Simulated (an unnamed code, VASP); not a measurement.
# KF: VASP beside the unnamed code

INCAR

```
SYSTEM = KF
PREC = Accurate
ENCUT = 520
EDIFF = 1E-6
ISMEAR = 0
SIGMA = 0.05
LREAL = .FALSE.
LASPH = .TRUE.
NELM = 60
ALGO = Normal
ISIF = 2
LWAVE = .FALSE.
LCHARG = .FALSE.
GGA = PE
NBANDS = 15
```

File KPOINTS:

```
Automatic mesh
0
G
  8 8 8
  0 0 0
```

POSCAR

```
KF
1.0
    0.0000000000      2.7105354767      3.0154707178
    2.7579698475      0.0000000000      3.0154707178
    2.7579698475      2.7105354767      0.0000000000
K F
1 1
Direct
    0.0000000000      0.0000000000      0.0000000000
    0.5000000000      0.5000000000      0.5000000000
```

Input for the unnamed code:

```yaml
crystal:
  lattice:
    - [0.0, 2.7105354767, 3.0154707178]
    - [2.7579698475, 0.0, 3.0154707178]
    - [2.7579698475, 2.7105354767, 0.0]
  atoms:
    - { symbol: K, position: [0.0, 0.0, 0.0] }
    - { symbol: F, position: [0.5, 0.5, 0.5] }
basis:
  ecutwfc: 520.0
kpoints:
  mp_grid: { grid: [8, 8, 8] }
hamiltonian:
  xc: pbe
scf:
  occupations: { method: gaussian, width: 0.05 }
output:
  forces: true
  stress: true
  eigenvalues: true
```

Change from the starting cell: normal strain along x +0.0175, normal strain along z +0.1125.

Alike in both runs: task single point; functional PBE; k mesh 8 × 8 × 8; occupations gaussian, width 0.05 eV; no spin polarisation.

|  | VASP | unnamed code |
| --- | --- | --- |
| version | VASP 6.6.1 | unnamed code |
| potentials or method | VASP PAW PBE potentials, release 64 (K_sv, F) | scalar-relativistic, plane waves, PAW |
| plane-wave cutoff (eV) | 520 | 520 |
| valence electrons in the cell | 16 | 16 |

The unnamed code gave:

- gap on the k mesh at the Fermi level (eV): 5.34
- least direct gap on the mesh (eV): 5.34
- pressure (GPa): -2.2
- traceless stress, the component that is largest in VASP (GPa): -0.97

Question: Estimate VASP's values.

Answer: gap on the k mesh at the Fermi level (eV): 5.32; least direct gap on the mesh (eV): 5.32; pressure (GPa): -2.3; traceless stress, the component that is largest in VASP (GPa): -1.04.

With one functional, cell and mesh, what is left measures potentials, basis and numerics.

Run times:

|  | VASP | unnamed code |
| --- | --- | --- |
| wall time | not given | 1.9 s |
| run on | 1 core | 1 thread |
| processor | Intel Xeon Platinum 8259CL (Skylake/Cascade Lake) | Intel Xeon 6975P-C (Granite Rapids) |
| launch command | `mpirun -np 1 vasp_std > vasp.out` | `dft run input.yaml --threads 1 --pin off --max-ram 2048MiB --backend cpu --events-out ev --progress --plain --runs-dir out` |

Each run was timed once on a shared host, so it is rough. A run may also have computed things that aren't shown. The unnamed code was a development build. These times show the scale of the cost.
